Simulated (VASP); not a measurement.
# MoS2 (l.a) in VASP: single point with LDA

Aim: the single point of MoS2 (l.a) with LDA.

Program: VASP 6.6.1. These are calculated values, not measurements. Logs are shortened: lines on timing, memory, paths and dates and some standing lists are left out, and cuts for length are marked.

### 1 The cell of the first run

The cell holds a slab with vacuum, 3 atoms: a = 3.170 Å, b = 3.170 Å, c = 25.700 Å, α = 90.00°, β = 90.00°, γ = 120.00°.

### 2 Single point, LDA

File INCAR:

```
ALGO     = Normal         # electronic algorithm
DIPOL    = 0.5 0.5 0.358
EDIFF    = 1E-6           # SCF threshold, eV
ENCUT    = 400            # plane-wave cutoff, eV
GGA      = CA             # functional
GGA_COMPAT= False        
IDIPOL   = 3            
ISIF     = 2              # what is computed and relaxed
ISMEAR   = 0              # smearing method
LASPH    = True           # aspherical terms in the spheres
LCHARG   = True           # write CHGCAR
LDIPOL   = True         
LELF     = True           # ELF
LREAL    = False          # projectors in reciprocal space
LVACPOTAV= True         
LVHAR    = True         
LWAVE    = False          # write WAVECAR
NBANDS   = 20             # bands
NELM     = 120            # most SCF steps
NELMDL   = -8           
PREC     = Accurate       # precision mode
SIGMA    = 0.04           # smearing width, eV
```

File KPOINTS:

```
k-points
0
Gamma
  12 12 1
```

File POSCAR:

```
MoS2
1.0
    3.1697002403      0.0000000000      0.0000000000
   -1.5848501202      2.7450409305      0.0000000000
    0.0000000000      0.0000000000     25.7000000000
S Mo
2 1
Direct
    0.6666666667      0.3333333333      0.2980930113
    0.6666666667      0.3333333333      0.4176074590
    0.3333333333      0.6666666667      0.3578630136
```

Potentials or basis: VASP PAW LDA potentials, release 64 (S, Mo_sv).

Run with:

```
$ cat potpaw_LDA.64/S/POTCAR potpaw_LDA.64/Mo_sv/POTCAR > POTCAR
$ mpirun -np 1 vasp_std > vasp.out
```

OUTCAR:

```text
EDIFF = 1E-6
   ENCUT = 400
   GGA = CA
   ISIF = 2
   ISMEAR = 0
   LASPH = True
   LREAL = False
   NELM = 120
   NELMDL = -8
   PREC = Accurate

 ion  position               nearest neighbor table
   1  0.667  0.333  0.298-   3 2.39   3 2.39   3 2.39
   2  0.667  0.333  0.418-   3 2.39   3 2.39   3 2.39
   3  0.333  0.667  0.358-   2 2.39   2 2.39   2 2.39   1 2.39   1 2.39   1 2.39

  LATTYP: Found a hexagonal cell.
 ALAT       =     3.1697002403
 C/A-ratio  =     8.1080222266

  Lattice vectors:

 A1 = (   3.1697002403,   0.0000000000,   0.0000000000)
 A2 = (  -1.5848501202,   2.7450409305,   0.0000000000)
 A3 = (   0.0000000000,   0.0000000000,  25.7000000000)

Analysis of symmetry for initial positions (statically):
=====================================================================
 Subroutine PRICEL returns:
 Original cell was already a primitive cell.

 Routine SETGRP: Setting up the symmetry group for a
 hexagonal supercell.

 Subroutine GETGRP returns: Found  6 space group operations
 (whereof  6 operations were pure point group operations)
 out of a pool of 24 trial point group operations.

The static configuration has the point symmetry C_3v.

Analysis of symmetry for dynamics (positions and initial velocities):
=====================================================================
 Subroutine PRICEL returns:
 Original cell was already a primitive cell.

 Routine SETGRP: Setting up the symmetry group for a
 hexagonal supercell.

 Subroutine GETGRP returns: Found  6 space group operations
 (whereof  6 operations were pure point group operations)
 out of a pool of 24 trial point group operations.

The dynamic configuration has the point symmetry C_3v.

 Subroutine INISYM returns: Found  6 space group operations
 (whereof  6 operations are pure point group operations),
 and found     1 'primitive' translations

----------------------------------------------------------------------------------------

                                     Primitive cell

  volume of cell :     223.6146

  direct lattice vectors                    reciprocal lattice vectors
     3.169700240  0.000000000  0.000000000     0.315487246  0.182146647  0.000000000
    -1.584850120  2.745040931  0.000000000     0.000000000  0.364293293  0.000000000
     0.000000000  0.000000000 25.700000000     0.000000000  0.000000000  0.038910506

  length of vectors
     3.169700240  3.169700240 25.700000000     0.364293293  0.364293293  0.038910506

  position of ions in fractional coordinates (direct lattice)
     0.666666667  0.333333333  0.298093011
     0.666666667  0.333333333  0.417607459
     0.333333333  0.666666667  0.357863014

  ion indices of the primitive-cell ions
   primitive index   ion index
                 1           1
                 2           2
                 3           3

----------------------------------------------------------------------------------------

 KPOINTS: k-points

Automatic generation of k-mesh.
 Grid dimensions read from file:
 generate k-points for:   12   12    1

 Generating k-lattice:

  Cartesian coordinates                     Fractional coordinates (reciprocal lattice)
     0.026290604  0.015178887  0.000000000     0.083333333 -0.000000000  0.000000000
     0.000000000  0.030357774  0.000000000     0.000000000  0.083333333  0.000000000
     0.000000000  0.000000000  0.038910506     0.000000000  0.000000000  1.000000000

  Length of vectors
     0.030357774  0.030357774  0.038910506

  Shift w.r.t. Gamma in fractional coordinates (k-lattice)
     0.000000000  0.000000000  0.000000000

 Subroutine IBZKPT returns following result:
 ===========================================

 Found     19 irreducible k-points:

 Following reciprocal coordinates:
            Coordinates               Weight
  0.000000  0.000000  0.000000      1.000000
  0.083333  0.000000  0.000000      6.000000
  0.166667  0.000000  0.000000      6.000000
  0.250000  0.000000  0.000000      6.000000
  0.333333  0.000000  0.000000      6.000000
  0.416667  0.000000  0.000000      6.000000
[... 11 lines left out ...]
  0.333333  0.250000  0.000000     12.000000
  0.333333  0.333333  0.000000      2.000000
   k-points           NKPTS =     19   k-points in BZ     NKDIM =     19   number of bands    NBANDS=     20
   number of dos      NEDOS =    301   number of ions     NIONS =      3
   total plane-waves  NPLWV =  96768
   dimension x,y,z NGX =    24 NGY =   24 NGZ =  168
   dimension x,y,z NGXF=    48 NGYF=   48 NGZF=  336
   ions per type =               2   1
   NGX,Y,Z   is equivalent  to a cutoff of  12.59, 12.59, 10.87 a.u.
   NGXF,Y,Z  is equivalent  to a cutoff of  25.18, 25.18, 21.73 a.u.
 SYSTEM =  unknown system
   PREC   = accura    normal or accurate (medium, high low for compatibility)
   ISTART =      0    job   : 0-new  1-cont  2-samecut
   ICHARG =      2    charge: 1-file 2-atom 10-const
   ISPIN  =      1    spin polarized calculation?
   LNONCOLLINEAR =      F non collinear calculations
   LSORBIT =      F    spin-orbit coupling
   LASPH  =      T    aspherical Exc in radial PAW
   ENCUT  =  400.0 eV  29.40 Ry    5.42 a.u.   5.17  5.17 41.91*2*pi/ulx,y,z
   NELM   =    120;   NELMIN=  2; NELMDL= -8     # of ELM steps
   EDIFF  = 0.1E-05   stopping-criterion for ELM
   LREAL  =      F    real-space projection
   EDIFFG = 0.1E-04   stopping-criterion for IOM
   NSW    =      0    number of steps for IOM
   IBRION =     -1    ionic relax: 0-MD 1-quasi-New 2-CG
   NFREE  =      0    steps in history (QN), initial steepest desc. (CG)
   ISIF   =      2    stress and relaxation
   ISYM   =      2    0-nonsym 1-usesym 2-fastsym
   POTIM  = 0.5000    time-step for ionic-motion
   TEBEG  =    0.0;   TEEND  =   0.0 temperature during run
   PSTRESS=    0.0 pullay stress
   NELECT =      26.0000    total number of electrons
   NUPDOWN=      -1.0000    fix difference up-down
   EMIN   =  10.00;   EMAX   =-10.00  energy-range for DOS
   EFERMI =   0.00;   METHOD = LEGACY
   ISMEAR =     0;   SIGMA  =   0.04  broadening in eV -4-tet -1-fermi 0-gaus
   EFERMI_NEDOS =   21; number of points for ismear=-14 and -15
   IALGO  =     38    algorithm
   IMIX   =      4    mixing-type and parameters
     AMIX     =   0.40;   BMIX     =  1.00
     AMIX_MAG =   1.60;   BMIX_MAG =  1.00
  volume/ion in A,a.u.               =      74.54       503.01
  Fermi-wavevector in a.u.,A,eV,Ry     =   0.799035  1.509958  8.686738  0.638457
  Thomas-Fermi vector in A             =   1.906061
   LORBIT       =      0    0 simple, 1 ext, 2 COOP (PROOUT), +10 PAW based schemes
   GGA     = CA    functional components
   LHFCALC =     F    Hartree Fock is set to
   AEXX    =    0.0000 exact exchange contribution
   IVDW    =     0    specifies the selected vdW correction
   LEPSILON=     F    determine dielectric tensor
   LRPA    =     F    only Hartree local field effects (RPA)
 non-spin polarized calculation
 Gauss-broadening in eV      SIGMA  =   0.04
  energy-cutoff  :      400.00
  volume of cell :      223.61
 maximum number of plane-waves:      4101
 NGX is ok and might be reduce to    24
   NGX = 11   NGY = 11   NGZ = 83

 dipolmoment           0.000000      0.000000     -0.000025 electrons x Angstroem

 number of electron      25.9999999 magnetization

 dipolmoment           0.000000      0.000000      0.000028 electrons x Angstroem

 Free energy of the ion-electron system (eV)
  ---------------------------------------------------
  ext. energy  EPLUGINS =         0.00000000
  ---------------------------------------------------
  free energy    TOTEN  =       -24.34342742 eV

  energy without entropy =      -24.34342742  energy(sigma->0) =      -24.34342742

 E-fermi :  -2.8336     XC(G=0):  -3.0510

 val. band max:       -3.0428835343   @ k =   0.0000   0.0000   0.0000
 cond. band min:      -1.4738903293   @ k =   0.3333   0.3333   0.0000
 fundamental gap:      1.5689932051
 Fermi energy:        -2.8336035455

 k-point     1 :       0.0000    0.0000    0.0000
  band No.  band energies     occupation
      1     -63.5705      2.00000
      2     -37.9336      2.00000
      3     -37.7031      2.00000
      4     -37.7031      2.00000
      5     -17.2288      2.00000
      6     -15.8049      2.00000
[... 12 lines left out ...]
     19       2.7177      0.00000
     20       3.0961      0.00000

 k-point     2 :       0.0833    0.0000    0.0000
  band No.  band energies     occupation
      1     -63.5677      2.00000
      2     -37.9282      2.00000
      3     -37.7308      2.00000
      4     -37.7094      2.00000
      5     -17.1225      2.00000
      6     -15.7646      2.00000
[... 12 lines left out ...]
     19       2.8529      0.00000
     20       3.3320      0.00000

 k-point     3 :       0.1667    0.0000    0.0000
  band No.  band energies     occupation
      1     -63.5602      2.00000
      2     -37.9133      2.00000
      3     -37.8061      2.00000
      4     -37.7265      2.00000
      5     -16.8204      2.00000
      6     -15.6503      2.00000
[... 12 lines left out ...]
     19       3.2448      0.00000
     20       3.7653      0.00000

 k-point     4 :       0.2500    0.0000    0.0000
  band No.  band energies     occupation
      1     -63.5498      2.00000
      2     -37.9079      2.00000
      3     -37.8929      2.00000
      4     -37.7499      2.00000
      5     -16.3741      2.00000
      6     -15.4828      2.00000
[... 12 lines left out ...]
     19       3.8458      0.00000
     20       4.4328      0.00000

 k-point     5 :       0.3333    0.0000    0.0000
  band No.  band energies     occupation
      1     -63.5394      2.00000
      2     -38.0078      2.00000
      3     -37.8723      2.00000
      4     -37.7731      2.00000
      5     -15.8743      2.00000
      6     -15.2993      2.00000
[... 12 lines left out ...]
     19       4.4577      0.00000
     20       4.8692      0.00000

 k-point     6 :       0.4167    0.0000    0.0000
  band No.  band energies     occupation
      1     -63.5318      2.00000
      2     -38.0800      2.00000
      3     -37.8573      2.00000
      4     -37.7901      2.00000
      5     -15.4592      2.00000
      6     -15.1523      2.00000
[... 12 lines left out ...]
     19       4.6867      0.00000
     20       4.9368      0.00000

 k-point     7 :       0.5000    0.0000    0.0000
  band No.  band energies     occupation
      1     -63.5290      2.00000
      2     -38.1061      2.00000
      3     -37.8517      2.00000
      4     -37.7963      2.00000
      5     -15.2929      2.00000
      6     -15.0953      2.00000
[... 12 lines left out ...]
     19       4.7939      0.00000
     20       5.2202      0.00000
[... 162 lines left out ...]
 k-point    15 :       0.3333    0.1667    0.0000
  band No.  band energies     occupation
      1     -63.5290      2.00000
      2     -38.0561      2.00000
      3     -37.8517      2.00000
      4     -37.8485      2.00000
      5     -15.3130      2.00000
      6     -15.0750      2.00000
[... 12 lines left out ...]
     19       5.5660      0.00000
     20       5.6102      0.00000

 k-point    16 :       0.4167    0.1667    0.0000
  band No.  band energies     occupation
      1     -63.5266      2.00000
      2     -38.0734      2.00000
      3     -37.8594      2.00000
      4     -37.8469      2.00000
      5     -15.1676      2.00000
      6     -15.0197      2.00000
[... 12 lines left out ...]
     19       6.0683      0.00000
     20       6.1269      0.00000

 k-point    17 :       0.2500    0.2500    0.0000
  band No.  band energies     occupation
      1     -63.5290      2.00000
      2     -38.0324      2.00000
      3     -37.8729      2.00000
      4     -37.8517      2.00000
      5     -15.3196      2.00000
      6     -15.0682      2.00000
[... 12 lines left out ...]
     19       5.3236      0.00000
     20       5.5961      0.00000

 k-point    18 :       0.3333    0.2500    0.0000
  band No.  band energies     occupation
      1     -63.5252      2.00000
      2     -38.0375      2.00000
      3     -37.9129      2.00000
      4     -37.8442      2.00000
      5     -15.0953      2.00000
      6     -14.9733      2.00000
[... 12 lines left out ...]
     19       5.1377      0.00000
     20       6.1657      0.00000

 k-point    19 :       0.3333    0.3333    0.0000
  band No.  band energies     occupation
      1     -63.5238      2.00000
      2     -38.0081      2.00000
      3     -37.9591      2.00000
      4     -37.8415      2.00000
      5     -15.0144      2.00000
      6     -14.9326      2.00000
[... 12 lines left out ...]
     19       4.5282      0.00000
     20       6.4365      0.00000

------------------------ aborting loop because EDIFF is reached ----------------------------------------

  FORCE on cell =-STRESS in cart. coord.  units (eV):
  Direction    XX          YY          ZZ          XY          YZ          ZX
  --------------------------------------------------------------------------------------
  -------------------------------------------------------------------------------------
  Total       -1.4932265     -1.4932265     -0.0523332      0.0000000      0.0000000     -0.0000000
  in kB      -10.6988261    -10.6988261     -0.3749627      0.0000000      0.0000000     -0.0000000
  external PRESSURE =      -7.2575383 kB  Pullay stress =       0.0000000 kB

 VOLUME and BASIS-vectors are now :
 -----------------------------------------------------------------------------
  energy-cutoff  :      400.00
  volume of cell :      223.61
      direct lattice vectors                 reciprocal lattice vectors
     3.169700240  0.000000000  0.000000000     0.315487246  0.182146647  0.000000000
    -1.584850120  2.745040931  0.000000000     0.000000000  0.364293293  0.000000000
     0.000000000  0.000000000 25.700000000     0.000000000  0.000000000  0.038910506

 POSITION                                       TOTAL-FORCE (eV/Angst)
 -----------------------------------------------------------------------------------
      1.58485      0.91501      7.66099         0.000000      0.000000     -0.008479
      1.58485      0.91501     10.73251        -0.000000      0.000000      0.018896
     -0.00000      1.83003      9.19708         0.000000     -0.000000     -0.010417
 -----------------------------------------------------------------------------------
    total drift:                                0.000000      0.000000     -0.000611

  FREE ENERGIE OF THE ION-ELECTRON SYSTEM (eV)
  ---------------------------------------------------
  free  energy   TOTEN  =       -24.3434274179 eV

  energy  without entropy=      -24.3434274179  energy(sigma->0) =      -24.34342742

 vacuum level on the upper side and lower side of the slab         3.084         3.083
```

Run time: 1.8 min. Hardware: 1 thread of Intel Xeon 8259CL, shared host; peak memory 0.25 GiB.

What came out:

```yaml
Free_energy: -24.3434 eV
Largest_force: 0.019 eV/Å
Band_gap_on_the_k_mesh: 1.57 eV, indirect (least direct gap 1.68 eV)
```

Forces on the atoms (eV/Å):
```
S    0.000  0.000 -0.008
S    0.000  0.000  0.019
Mo   0.000  0.000 -0.010
```
